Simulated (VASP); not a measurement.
Here is a VASP 6.6.1 calculation.

INCAR

```
PREC = Accurate
ENCUT = 500
EDIFF = 1E-6
ISMEAR = -1
SIGMA = 0.1
LREAL = F
LASPH = T
NELM = 120
ALGO = Normal
ISIF = 2
LWAVE = F
LCHARG = F
GGA = PE
NBANDS = 34
GGA_COMPAT = F
```

File KPOINTS:

```
regular mesh
0
Gamma
  4 4 4
```

Contents of POSCAR:

```
Sc3SiSn
1.0
    4.7037980000      0.0000000000      0.0000000000
    0.0000000000      4.7037980000      0.0000000000
    0.0000000000      0.0000000000      4.7037980000
Sc Sn Si
3 1 1
Direct
    0.0000000000      0.5000000000      0.5000000000
    0.5000000000      0.0000000000      0.5000000000
    0.5000000000      0.5000000000      0.0000000000
    0.0000000000      0.0000000000      0.0000000000
    0.5000000000      0.5000000000      0.5000000000
```

Potentials or basis: VASP PAW PBE potentials, release 64 (Sc_sv, Sn_d, Si).

Launch:

```console
$ cat potpaw_PBE.64/Sc_sv/POTCAR potpaw_PBE.64/Sn_d/POTCAR potpaw_PBE.64/Si/POTCAR > POTCAR
$ mpirun -np 1 vasp_std > vasp.out
```

**Question.** Predict the pressure.

**Answer.** 14.4 GPa.

**Question.** Estimate the band gap on the k mesh.

**Answer.** Zero (an odd number of electrons rules out a gap without spin polarisation).

Caveat: the cell stands under pressure; spin-orbit coupling is left out, which moves the levels of the heavy elements.

The PBE single point behind this (5 atoms in its input) took 38 s of wall time on one MPI rank of Intel Xeon 8481C. The host was shared with other jobs.
